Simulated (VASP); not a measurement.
**Zn: single point with PBE**

Zn:

```
Zn
1.0
     0.00000    1.96551    1.96551
     1.96551    0.00000    1.96551
     1.96551    1.96551    0.00000
Zn
1
Direct
  0.00000 0.00000 0.00000
```

This isn't the form of Zn at room conditions, which is hcp.

```yaml
Program: VASP 6.6.1
Task: single point
Functional: PBE
Potentials_or_basis: VASP PAW PBE potentials, release 64 (Zn)
Cutoff: 500 eV
k_mesh: 18 × 18 × 18
Occupations: gaussian, width 0.05 eV
Spin: no spin polarisation
```

| Property | Result |
| --- | --- |
| Pressure | 0.2 GPa |
| Band gap on the k mesh | zero (bands 6 and 7 overlap by 3.02 eV) |

Levels at points of the mesh, in eV from the Fermi level:
| k point | band 4 | band 5 | band 6 | band 7 | band 8 | band 9 |
| --- | --- | --- | --- | --- | --- | --- |
| (0.00, 0.00, 0.00) | -7.57 | -7.19 | -7.19 | 18.31 | 18.31 | 18.31 |
| (0.50, 0.00, 0.00) | -6.91 | -6.91 | -2.84 | -1.33 | 15.29 | 15.29 |
| (0.50, 0.50, 0.00) | -6.83 | -6.83 | -0.94 | 1.78 | 8.48 | 8.48 |

It took 21 s on 1 thread of Intel(R) Xeon(R) Processor (Emerald Rapids), on a shared host, peak memory 0.14 GiB.
